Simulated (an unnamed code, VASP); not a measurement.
## MgO in VASP and in the unnamed code

```
Mg O
1.0
     3.37400    0.00000    0.00000
    -1.68700    2.92197    0.00000
     0.00000    0.00000   28.00000
Mg O
1 1
Direct
  0.33333 0.66667 0.50511
  0.66667 0.33333 0.49489
```

Alike in both runs: task single point; functional LDA; k mesh 9 × 9 × 1; occupations gaussian, width 0.02 eV; no spin polarisation.

```csv
,VASP,unnamed code
version,VASP 6.6.1,unnamed code
potentials or method,"VASP PAW LDA potentials, release 64 (Mg, O)","scalar-relativistic, plane waves, PAW"
plane-wave cutoff (eV),520,420
valence electrons in the cell,8,16
```

The unnamed code gave:

* gap on the k mesh at the Fermi level (eV): 2.62
* least direct gap on the mesh (eV): 2.91
* rms of the force components (eV/Å): 0.912

What did VASP give for the same quantities?

gap on the k mesh at the Fermi level (eV): 2.61; least direct gap on the mesh (eV): 2.90; rms of the force components (eV/Å): 0.929.

The unnamed code warns that its potentials were made for another functional, while VASP's fit it. LDA's correlation is that of Perdew and Zunger in VASP and of Perdew and Wang (1992) in the unnamed code. Atom by atom the forces differ by 0.016 eV/Å (rms over components). VASP's potentials hold 8 valence electrons a cell and the unnamed code's 16, so a difference there can come from the potentials and not from the codes. The unnamed code's warnings: xc potential rough in thin density.

Time and hardware:

- unnamed code: 4.3 s of wall time on 1 thread of an Intel Xeon Platinum 8488C (Sapphire Rapids), started by `dft run input.yaml --threads 1 --pin off --max-ram 3072MiB --backend cpu --events-out ev --progress --plain --runs-dir out`.

Each time is that of a single run on a host shared with other jobs, which can slow it. A run may also have computed things that aren't shown. The unnamed code was a development build. These times show the scale of the cost.
